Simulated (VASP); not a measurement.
Write the native input for VASP 6.6.1 that does the following.

| Quantity | Value |
| --- | --- |
| Task | relaxation of the atoms |
| Functional | PBE |
| Potentials or basis | VASP PAW PBE potentials, release 64 (Ag) |
| Cutoff | 520 eV |
| k mesh | 14 × 14 × 1 |
| Occupations | fermi-dirac, width 0.05 eV |
| Spin | no spin polarisation |
| Dipole correction | yes |
| Further INCAR settings | ALGO = Normal; EDIFF = 1e-06; IBRION = 2; EDIFFG = -0.01; NSW = 32 |

The structure of Ag lies in POSCAR:

```
Ag
1.0
    2.9322829450      0.0000000000      0.0000000000
   -1.4661414725      2.5394315215      0.0000000000
    0.0000000000      0.0000000000     25.5768000000
Ag
5
Direct
    0.8333333333      0.1666666667      0.3142252351
    0.1666666667      0.8333333333      0.4073356663
    0.5000000000      0.5000000000      0.5000000004
    0.8333333333      0.1666666667      0.5926643334
    0.1666666667      0.8333333333      0.6857747647
```

The input as run:

INCAR

```
  PREC = Accurate
  ENCUT = 520
  EDIFF = 1E-6
  ISMEAR = -1
  SIGMA = 0.05
  LREAL = F
  LASPH = T
  NELM = 60
  ALGO = Normal
  ISIF = 2
  LWAVE = F
  LCHARG = F
  LDIPOL = T
  IDIPOL = 3
  DIPOL = 0.5 0.5 0.500
  GGA = PE
  IBRION = 2
  NSW = 32
  EDIFFG = -0.01
  KPAR = 4
```

KPOINTS

```
regular mesh
0
Gamma
  14 14 1
```

Potentials or basis: VASP PAW PBE potentials, release 64 (Ag).

Run with:

```console
$ cat potpaw_PBE.64/Ag/POTCAR > POTCAR
$ mpirun -np 4 vasp_std > vasp.out
```

Results of the run:

```
Largest force after relaxing : 0.006 eV/Å
Band gap on the k mesh       : zero (an odd number of electrons rules out a gap without spin polarisation)
```

Caveat: the relaxation stopped at its first step, so nothing moved.

It took 110 s on 4 MPI ranks on Oxide Virtual Turin-like Processor, with other jobs on the host, peak memory 0.36 GiB a rank.
